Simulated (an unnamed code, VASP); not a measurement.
## Ba2SrP2: VASP beside the unnamed code

```
CELL_PARAMETERS angstrom
-0.00174 -0.00602 7.61753
8.15412 0.00171 0.00304
-4.07811 5.96797 -3.80320
ATOMIC_POSITIONS crystal
Ba 0.29528 0.46970 0.70227
Ba 0.09296 0.76749 0.29775
Ba 0.79530 0.23255 0.70230
Ba 0.59294 0.53029 0.29777
Sr 0.27976 0.99996 0.99996
Sr 0.77975 0.00002 0.00000
P 0.43245 0.13448 0.78283
P 0.64955 0.86550 0.21715
P 0.93246 0.64833 0.78280
P 0.14955 0.35167 0.21717
```

Change from the starting cell: cell x1, atoms moved at random (sigma 0.1 Å) and cell strained at random (1.5 %), then relaxed without symmetry.

Alike in both runs: functional PBE; k mesh 2 × 2 × 2; occupations gaussian, width 0.1 eV; no spin polarisation.

The unnamed code relaxed the structure, and its values are those at the end. VASP's run is a single point on that final structure, the one shown.

```csv
,VASP,unnamed code
version,VASP 6.6.1,unnamed code
potentials or method,"VASP PAW PBE potentials, release 64 (Ba_sv, Sr_sv, P)","scalar-relativistic, plane waves, PAW"
plane-wave cutoff (eV),520,420
valence electrons in the cell,80,80
```

```tsv
	VASP	unnamed code	unnamed code less VASP
gap on the k mesh at the Fermi level (eV)	1.23	1.22	-0.008
least direct gap on the mesh (eV)	1.34	1.34	+0.001
pressure (GPa)	0.3	0.0	-0.33
rms of the force components (eV/Å)	0.014	0.001	-0.0128
```

With one functional, cell and mesh, what is left measures potentials, basis and numerics.

The k mesh is coarse, so the values compare programs but aren't converged. Neither program's run includes spin-orbit coupling.

Run times:

- unnamed code: 30 s of wall time on 1 thread of an AMD EPYC 9R45 (Zen 5), started by `dft run input.yaml --threads 1 --pin off --max-ram 2560MiB --backend cpu --events-out ev --progress --plain --runs-dir out`.

Each run was timed once on a shared host, so it is rough. The unnamed code's time covers its whole relaxation, of 8 steps. The unnamed code was a development build. These times show the scale of the cost.
